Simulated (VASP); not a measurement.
# FeO (Fm-3m) in VASP: further runs

The runs below take FeO through single point, with PBE.

All numbers are computed with VASP 6.6.1; they aren't measurements. Logs are shortened: lines on timing, memory, paths and dates and some standing lists are left out, and cuts for length are marked.

**1. The cell of the first run**

The structure is cubic, space group Fm-3m (No. 225). Conventional cell: a = 4.311 Å, b = 4.311 Å, c = 4.311 Å, α = 90.00°, β = 90.00°, γ = 90.00°. Fe (site symmetry m-3m) has 6 O at 2.16 Å within 2.9 Å. Within 2.9 Å of O (site symmetry m-3m) lie 6 Fe at 2.16 Å.

**2. Single point, PBE, collinear spin, ferromagnetic start**

INCAR reads:

```
SYSTEM = FeO
PREC = Accurate
ENCUT = 600
EDIFF = 1E-6
ISMEAR = 1
SIGMA = 0.05
LREAL = .FALSE.
LASPH = .TRUE.
NELM = 200
ALGO = Normal
ISIF = 2
LWAVE = .FALSE.
LCHARG = .TRUE.
ISPIN = 2
MAGMOM = 1.45 -0.02
LORBIT = 11
NUPDOWN = 1.4
LMAXMIX = 4
GGA = PE
LELF = .TRUE.
LVHAR = .TRUE.
NBANDS = 18
GGA_COMPAT = .FALSE.
```

KPOINTS reads:

```
Automatic mesh
0
G
  9 9 9
  0 0 0
```

POSCAR reads:

```
FeO
1.0
    0.0000000000      2.1554000000      2.1554000000
    2.1554000000      0.0000000000      2.1554000000
    2.1554000000      2.1554000000      0.0000000000
Fe O
1 1
Direct
    0.0000000000      0.0000000000      0.0000000000
    0.5000000000      0.5000000000      0.5000000000
```

Potentials or basis: VASP PAW PBE potentials, release 64 (Fe, O).

Launch:

```sh
$ cat potpaw_PBE.64/Fe/POTCAR potpaw_PBE.64/O/POTCAR > POTCAR
$ mpirun -np 1 vasp_std > vasp.out
```

OUTCAR:

```text
SYSTEM = FeO
   PREC = Accurate
   ENCUT = 600
   EDIFF = 1E-6
   ISMEAR = 1
   LREAL = .FALSE.
   LASPH = .TRUE.
   NELM = 200
   ISIF = 2
   ISPIN = 2
   LORBIT = 11
   NUPDOWN = 1.4
   GGA = PE

 ion  position               nearest neighbor table
   1  0.000  0.000  0.000-   2 2.16   2 2.16   2 2.16   2 2.16   2 2.16   2 2.16
   2  0.500  0.500  0.500-   1 2.16   1 2.16   1 2.16   1 2.16   1 2.16   1 2.16

  LATTYP: Found a face centered cubic cell.
 ALAT       =     4.3108000000

  Lattice vectors:

 A1 = (   0.0000000000,   2.1554000000,   2.1554000000)
 A2 = (   2.1554000000,   0.0000000000,   2.1554000000)
 A3 = (   2.1554000000,   2.1554000000,   0.0000000000)

Analysis of symmetry for initial positions (statically):
=====================================================================
 Subroutine PRICEL returns:
 Original cell was already a primitive cell.

 Routine SETGRP: Setting up the symmetry group for a
 face centered cubic supercell.

 Subroutine GETGRP returns: Found 48 space group operations
 (whereof 48 operations were pure point group operations)
 out of a pool of 48 trial point group operations.

The static configuration has the point symmetry O_h .

Analysis of symmetry for dynamics (positions and initial velocities):
=====================================================================
 Subroutine PRICEL returns:
 Original cell was already a primitive cell.

 Routine SETGRP: Setting up the symmetry group for a
 face centered cubic supercell.

 Subroutine GETGRP returns: Found 48 space group operations
 (whereof 48 operations were pure point group operations)
 out of a pool of 48 trial point group operations.

The dynamic configuration has the point symmetry O_h .

Analysis of structural, dynamic, and magnetic symmetry:
=====================================================================
 Subroutine PRICEL returns:
 Original cell was already a primitive cell.

 Routine SETGRP: Setting up the symmetry group for a
 face centered cubic supercell.

 Subroutine GETGRP returns: Found 48 space group operations
 (whereof 48 operations were pure point group operations)
 out of a pool of 48 trial point group operations.

The overall configuration has the point symmetry O_h .

 Subroutine INISYM returns: Found 48 space group operations
 (whereof 48 operations are pure point group operations),
 and found     1 'primitive' translations

----------------------------------------------------------------------------------------

                                     Primitive cell

  volume of cell :      20.0269

  direct lattice vectors                    reciprocal lattice vectors
     0.000000000  2.155400000  2.155400000    -0.231975503  0.231975503  0.231975503
     2.155400000  0.000000000  2.155400000     0.231975503 -0.231975503  0.231975503
     2.155400000  2.155400000  0.000000000     0.231975503  0.231975503 -0.231975503

  length of vectors
     3.048195912  3.048195912  3.048195912     0.401793358  0.401793358  0.401793358

  position of ions in fractional coordinates (direct lattice)
     0.000000000  0.000000000  0.000000000
     0.500000000  0.500000000  0.500000000

  ion indices of the primitive-cell ions
   primitive index   ion index
                 1           1
                 2           2

----------------------------------------------------------------------------------------

 KPOINTS: Automatic mesh

Automatic generation of k-mesh.
 Grid dimensions read from file:
 generate k-points for:    9    9    9

 Generating k-lattice:

  Cartesian coordinates                     Fractional coordinates (reciprocal lattice)
    -0.025775056  0.025775056  0.025775056     0.111111111  0.000000000  0.000000000
     0.025775056 -0.025775056  0.025775056     0.000000000  0.111111111  0.000000000
     0.025775056  0.025775056 -0.025775056     0.000000000  0.000000000  0.111111111

  Length of vectors
     0.044643706  0.044643706  0.044643706

  Shift w.r.t. Gamma in fractional coordinates (k-lattice)
     0.000000000  0.000000000  0.000000000

 Subroutine IBZKPT returns following result:
 ===========================================

 Found     35 irreducible k-points:

 Following reciprocal coordinates:
            Coordinates               Weight
  0.000000  0.000000  0.000000      1.000000
  0.111111  0.000000  0.000000      8.000000
  0.222222  0.000000  0.000000      8.000000
  0.333333  0.000000  0.000000      8.000000
  0.444444  0.000000  0.000000      8.000000
  0.111111  0.111111  0.000000      6.000000
[... 16 lines left out ...]
 -0.333333  0.333333  0.000000     12.000000
  0.444444  0.444444  0.000000      6.000000
 [... further k-points ...]
   k-points           NKPTS =     35   k-points in BZ     NKDIM =     35   number of bands    NBANDS=     18
   number of dos      NEDOS =    301   number of ions     NIONS =      2
   total plane-waves  NPLWV =  13824
   dimension x,y,z NGX =    24 NGY =   24 NGZ =   24
   dimension x,y,z NGXF=    48 NGYF=   48 NGZF=   48
   ions per type =               1   1
   NGX,Y,Z   is equivalent  to a cutoff of  13.09, 13.09, 13.09 a.u.
   NGXF,Y,Z  is equivalent  to a cutoff of  26.18, 26.18, 26.18 a.u.
 SYSTEM =  FeO
   PREC   = accura    normal or accurate (medium, high low for compatibility)
   ISTART =      0    job   : 0-new  1-cont  2-samecut
   ICHARG =      2    charge: 1-file 2-atom 10-const
   ISPIN  =      2    spin polarized calculation?
   LNONCOLLINEAR =      F non collinear calculations
   LSORBIT =      F    spin-orbit coupling
   LASPH  =      T    aspherical Exc in radial PAW
   ENCUT  =  600.0 eV  44.10 Ry    6.64 a.u.   6.09  6.09  6.09*2*pi/ulx,y,z
   NELM   =    200;   NELMIN=  2; NELMDL= -5     # of ELM steps
   EDIFF  = 0.1E-05   stopping-criterion for ELM
   LREAL  =      F    real-space projection
   EDIFFG = 0.1E-04   stopping-criterion for IOM
   NSW    =      0    number of steps for IOM
   IBRION =     -1    ionic relax: 0-MD 1-quasi-New 2-CG
   NFREE  =      0    steps in history (QN), initial steepest desc. (CG)
   ISIF   =      2    stress and relaxation
   ISYM   =      2    0-nonsym 1-usesym 2-fastsym
   POTIM  = 0.5000    time-step for ionic-motion
   TEBEG  =    0.0;   TEEND  =   0.0 temperature during run
   PSTRESS=    0.0 pullay stress
   NELECT =      14.0000    total number of electrons
   NUPDOWN=       1.4000    fix difference up-down
   EMIN   =  10.00;   EMAX   =-10.00  energy-range for DOS
   EFERMI =   0.00;   METHOD = LEGACY
   ISMEAR =     1;   SIGMA  =   0.05  broadening in eV -4-tet -1-fermi 0-gaus
   EFERMI_NEDOS =   21; number of points for ismear=-14 and -15
   IALGO  =     38    algorithm
   IMIX   =      4    mixing-type and parameters
     AMIX     =   0.40;   BMIX     =  1.00
     AMIX_MAG =   1.60;   BMIX_MAG =  1.00
  volume/ion in A,a.u.               =      10.01        67.57
  Fermi-wavevector in a.u.,A,eV,Ry     =   1.452935  2.745650 28.722187  2.111021
  Thomas-Fermi vector in A             =   2.570260
   LORBIT       =     11    0 simple, 1 ext, 2 COOP (PROOUT), +10 PAW based schemes
   GGA     = PE    functional components
   LHFCALC =     F    Hartree Fock is set to
   AEXX    =    0.0000 exact exchange contribution
   IVDW    =     0    specifies the selected vdW correction
   LEPSILON=     F    determine dielectric tensor
   LRPA    =     F    only Hartree local field effects (RPA)
 spin polarized calculation
 Methfessel and Paxton  Order N= 1 SIGMA  =   0.05
  energy-cutoff  :      600.00
  volume of cell :       20.03
 maximum number of plane-waves:       680
   NGX = 13   NGY = 13   NGZ = 13

 number of electron      13.9999999 magnetization       1.4000162

 Free energy of the ion-electron system (eV)
  ---------------------------------------------------
  ext. energy  EPLUGINS =         0.00000000
  ---------------------------------------------------
  free energy    TOTEN  =       -13.83480431 eV

  energy without entropy =      -13.83361420  energy(sigma->0) =      -13.83440761

 E-fermi :   5.9829     XC(G=0): -12.2162

 val. band max:        5.9773421410   @ k =   0.3333   0.2222   0.1111
 cond. band min:       5.2260020997   @ k =  -0.4444   0.4444   0.1111
 fundamental gap:     -0.7513400413
 Fermi energy:         5.1841337141

 spin component 1

 k-point     1 :       0.0000    0.0000    0.0000
  band No.  band energies     occupation
      1     -14.8880      1.00000
      2       1.9615      1.00000
      3       1.9615      1.00000
      4       1.9615      1.00000
      5       3.5966      1.00000
      6       3.5967      1.00000
[... 10 lines left out ...]
     17      27.3346      0.00000
     18      30.2672      0.00000
[... 463 lines left out ...]
 k-point    24 :       0.4444    0.4444    0.0000
  band No.  band energies     occupation
      1     -13.8251      1.00000
      2      -1.4008      1.00000
      3       0.8825      1.00000
      4       0.8825      1.00000
      5       2.5623      1.00000
      6       4.4273      1.00000
[... 10 lines left out ...]
     17      35.9942      0.00000
     18      35.9942      0.00000

 [... further k-points ...]

 spin component 2

 k-point     1 :       0.0000    0.0000    0.0000
  band No.  band energies     occupation
      1     -14.9063      1.00000
      2       1.9232      1.00000
      3       1.9232      1.00000
      4       1.9232      1.00000
      5       4.8419      1.00000
      6       4.8422      1.00000
[... 10 lines left out ...]
     17      27.9419      0.00000
     18      30.6414      0.00000
[... 463 lines left out ...]
 k-point    24 :       0.4444    0.4444    0.0000
  band No.  band energies     occupation
      1     -13.8499      1.00000
      2      -1.3684      1.00000
      3       0.8748      1.00000
      4       0.8748      1.00000
      5       3.6138      1.00000
      6       5.8943      1.01551
[... 10 lines left out ...]
     17      35.9837      0.00000
     18      35.9837      0.00000

 [... further k-points ...]
[... 5 lines left out ...]
  --------------------------------------------------------------------------------------
  -------------------------------------------------------------------------------------
  Total       -2.8217049     -2.8217049     -2.8217049      0.0000000      0.0000000     -0.0000000
  in kB     -225.7400079   -225.7400079   -225.7400079      0.0000000      0.0000000     -0.0000000
  external PRESSURE =    -225.7400079 kB  Pullay stress =       0.0000000 kB

 VOLUME and BASIS-vectors are now :
 -----------------------------------------------------------------------------
  energy-cutoff  :      600.00
  volume of cell :       20.03
      direct lattice vectors                 reciprocal lattice vectors
     0.000000000  2.155400000  2.155400000    -0.231975503  0.231975503  0.231975503
     2.155400000  0.000000000  2.155400000     0.231975503 -0.231975503  0.231975503
     2.155400000  2.155400000  0.000000000     0.231975503  0.231975503 -0.231975503

 POSITION                                       TOTAL-FORCE (eV/Angst)
 -----------------------------------------------------------------------------------
      0.00000      0.00000      0.00000        -0.000000      0.000000     -0.000000
      2.15540      2.15540      2.15540         0.000000     -0.000000      0.000000
 -----------------------------------------------------------------------------------
    total drift:                                0.000000     -0.000000     -0.000000

  FREE ENERGIE OF THE ION-ELECTRON SYSTEM (eV)
  ---------------------------------------------------
  free  energy   TOTEN  =       -13.8348043112 eV

  energy  without entropy=      -13.8336141974  energy(sigma->0) =      -13.83440761

 total charge

# of ion       s       p       d       tot
------------------------------------------
    1        0.262   0.320   6.268   6.850
    2        1.554   3.368   0.000   4.922
--------------------------------------------------
tot          1.816   3.688   6.268  11.773

 magnetization (x)

# of ion       s       p       d       tot
------------------------------------------
    1        0.012   0.005   1.401   1.418
    2        0.010  -0.036   0.000  -0.026
--------------------------------------------------
tot          0.022  -0.031   1.401   1.393
```

Run time: 19 s. Hardware: 1 thread of Intel Xeon 8481C, shared host; peak memory 0.16 GiB.

What came out:

| Property | Result |
| --- | --- |
| Free energy | -13.8348 eV |
| Pressure | -22.6 GPa |
| Net moment | 1.40 μB per cell |
| Site moments | Fe +1.42; O -0.03 μB |
| Valence electrons inside the program's atomic spheres | Fe 6.85; O 4.92 |

Caveat: the cell stands under tension; the total moment is fixed, so each spin has its own Fermi level and the state may be an excited one; a cell with one magnetic atom can't hold antiferromagnetic order, which such compounds often take.

**3. Single point, PBE, collinear spin, zero start**

INCAR reads:

```
SYSTEM = FeO
PREC     = Accurate       ! precision mode
ENCUT    = 600            ! plane-wave cutoff, eV
EDIFF    = 1E-6           ! SCF threshold, eV
ISMEAR   = 1              ! smearing method
SIGMA    = 0.05           ! smearing width, eV
LREAL    = .False.        ! projectors in reciprocal space
LASPH    = .True.         ! aspherical terms in the spheres
NELM     = 200            ! most SCF steps
ALGO     = Normal         ! electronic algorithm
ISIF     = 2              ! what is computed and relaxed
LWAVE    = .False.        ! write WAVECAR
LCHARG   = .True.         ! write CHGCAR
ISPIN    = 2              ! spin polarisation
MAGMOM   = 0 0            ! initial moments
LORBIT   = 11             ! projections on sites
NUPDOWN  = 0.0            ! fixed moment
LMAXMIX  = 4              ! l up to which the mixer works
GGA      = PE             ! functional
LELF     = .True.         ! ELF
LVHAR    = .True.       
NBANDS   = 18             ! bands
GGA_COMPAT= .False.
```

KPOINTS reads:

```
Automatic mesh
0
Gamma
  9 9 9
  0 0 0
```

POSCAR is that of step 2.

Potentials or basis: VASP PAW PBE potentials, release 64 (Fe, O).

Launch:

```sh
$ cat potpaw_PBE.64/Fe/POTCAR potpaw_PBE.64/O/POTCAR > POTCAR
$ mpirun -np 1 vasp_std > vasp.out
```

Run time: 17 s. Hardware: 1 thread of Intel Xeon 8481C, shared host; peak memory 0.16 GiB.

The run converged. Its results:

```yaml
Free_energy: -13.5182 eV
Pressure: -26.3 GPa
Net_moment: 0.00 μB per cell
Valence_electrons_inside_the_program's_atomic_spheres: Fe 6.86; O 4.92
```

Caveat: the cell stands under tension; the total moment is fixed, so each spin has its own Fermi level.
